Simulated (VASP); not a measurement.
Wanted: the native input for a VASP 6.6.1 run.

```yaml
Task: single point
Functional: PBE
Potentials_or_basis: VASP PAW PBE potentials, release 64 (Li_sv, Ru_pv, Ir, C, N)
Cutoff: 750 eV
k_mesh: 4 × 4 × 4
Occupations: gaussian, width 0.1 eV
Spin: collinear spin, ferromagnetic start
Starting_moments: "[0.0, 0.0, -1.0, -1.0, 0.0, 0.0, 0.0, 0.0, 0.0, 0.0, 0.0, 0.0, 0.0, 0.0, 0.0, 0.0] μB"
Dipole_correction: no
Further_INCAR_settings: ALGO = Normal; EDIFF = 1e-06; NBANDS = 60
```

The structure of Li2IrRuC6N6 lies in POSCAR:

```
Li2IrRuC6N6
1.0
    0.0000000000      5.0735000000      5.0735000000
    5.0735000000      0.0000000000      5.0735000000
    5.0735000000      5.0735000000      0.0000000000
Li Ru Ir C N
2 1 1 6 6
Direct
    0.2500000000      0.2500000000      0.2500000000
    0.7500000000      0.7500000000      0.7500000000
    0.0000000000      0.0000000000      0.0000000000
    0.5000000000      0.5000000000      0.5000000000
    0.8131467400      0.1868532600      0.1868532600
    0.1868532600      0.8131467400      0.1868532600
    0.1868532600      0.1868532600      0.8131467400
    0.1868532600      0.8131467400      0.8131467400
    0.8131467400      0.1868532600      0.8131467400
    0.8131467400      0.8131467400      0.1868532600
    0.6978417300      0.3021582700      0.3021582700
    0.3021582700      0.6978417300      0.3021582700
    0.3021582700      0.3021582700      0.6978417300
    0.3021582700      0.6978417300      0.6978417300
    0.6978417300      0.3021582700      0.6978417300
    0.6978417300      0.6978417300      0.3021582700
```

One way to write it, as run:

INCAR

```
SYSTEM = Li2IrRuC6N6
PREC = Accurate
ENCUT = 750
EDIFF = 1E-6
ISMEAR = 0
SIGMA = 0.1
LREAL = .False.
LASPH = .True.
NELM = 200
ALGO = Normal
ISIF = 2
LWAVE = .False.
LCHARG = .False.
ISPIN = 2
MAGMOM = 0 0 -1 -1 0 0 0 0 0 0 0 0 0 0 0 0
LORBIT = 11
LMAXMIX = 4
GGA = PE
NBANDS = 60
GGA_COMPAT = .False.
```

KPOINTS

```
Automatic mesh
0
Gamma
  4 4 4
  0 0 0
```

Potentials or basis: VASP PAW PBE potentials, release 64 (Li_sv, Ru_pv, Ir, C, N).

The run is started by

```sh
$ cat potpaw_PBE.64/Li_sv/POTCAR potpaw_PBE.64/Ru_pv/POTCAR potpaw_PBE.64/Ir/POTCAR potpaw_PBE.64/C/POTCAR potpaw_PBE.64/N/POTCAR > POTCAR
$ mpirun -np 1 vasp_std > vasp.out
```

Results of the run:

- Pressure: 7.6 GPa
- Largest force: 2.034 eV/Å
- Net moment: 0.00 μB per cell
- Valence electrons inside the program's atomic spheres: Li 2.02; Ru 13.51; Ir 8.52; C 2.62; N 3.90

Caveat: the cell stands under pressure; forces of over 1 eV/Å act on the atoms, so gaps and moduli don't describe the material at rest.

It took 23 min on 1 thread of Intel Xeon 8259CL, with other jobs on the host, peak memory 1 GiB.
